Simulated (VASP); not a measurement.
A run of VASP 6.6.1 is set up as follows.

The input INCAR:

```
  PREC = Accurate
  ENCUT = 520
  EDIFF = 1E-7
  ISMEAR = 0
  SIGMA = 0.02
  LREAL = F
  LASPH = T
  NELM = 80
  ALGO = Normal
  ISIF = 2
  LWAVE = F
  LCHARG = T
  GGA = PE
  LELF = T
  LVHAR = T
  NBANDS = 66
```

File KPOINTS:

```
Automatic mesh
0
Gamma
  6 6 6
```

File POSCAR:

```
InGa2N3
1.0
    5.0104830947     -2.8901996251      0.0000000000
    5.0104830947      2.8901996251      0.0000000000
    0.0000000000      0.0000000000      5.3980600011
In Ga N
2 4 6
Direct
    0.3253743399      0.6746256601      0.9897954405
    0.6746256601      0.3253743399      0.4897954405
    0.0070223916      0.3338071181      0.9925887730
    0.6661928819      0.9929776084      0.9925887730
    0.9929776084      0.6661928819      0.4925887730
    0.3338071181      0.0070223916      0.4925887730
    0.0264035205      0.3337100344      0.3590241571
    0.6662899656      0.9735964795      0.3590241571
    0.9735964795      0.6662899656      0.8590241571
    0.3337100344      0.0264035205      0.8590241571
    0.3077705035      0.6922294965      0.3949796994
    0.6922294965      0.3077705035      0.8949796994
```

Potentials or basis: VASP PAW PBE potentials, release 64 (In_d, Ga_d, N).

The run is started by

```bash
$ cat potpaw_PBE.64/In_d/POTCAR potpaw_PBE.64/Ga_d/POTCAR potpaw_PBE.64/N/POTCAR > POTCAR
$ mpirun -np 1 vasp_std > vasp.out
```

Q: Estimate the band gap on the k mesh.

A: 0.88 eV.

Q: Estimate the largest force.

A: 0.010 eV/Å.

Forces on the atoms (eV/Å):
```
In   0.000  0.000  0.000
In   0.000  0.000  0.000
Ga   0.000  0.000 -0.002
Ga   0.000  0.000 -0.002
Ga   0.000  0.000 -0.002
Ga   0.000  0.000 -0.002
N    0.006 -0.003 -0.002
N   -0.006 -0.003 -0.002
N   -0.006  0.003 -0.002
N    0.006  0.003 -0.002
N    0.000  0.007  0.007
N    0.000 -0.007  0.007
```

Caveat: spin-orbit coupling is left out, which moves the levels of the heavy elements.

Run time: the PBE single point behind this (12 atoms in its input) needed 16 min of wall time on one MPI rank of Intel Xeon 8481C. The host was shared with other jobs.
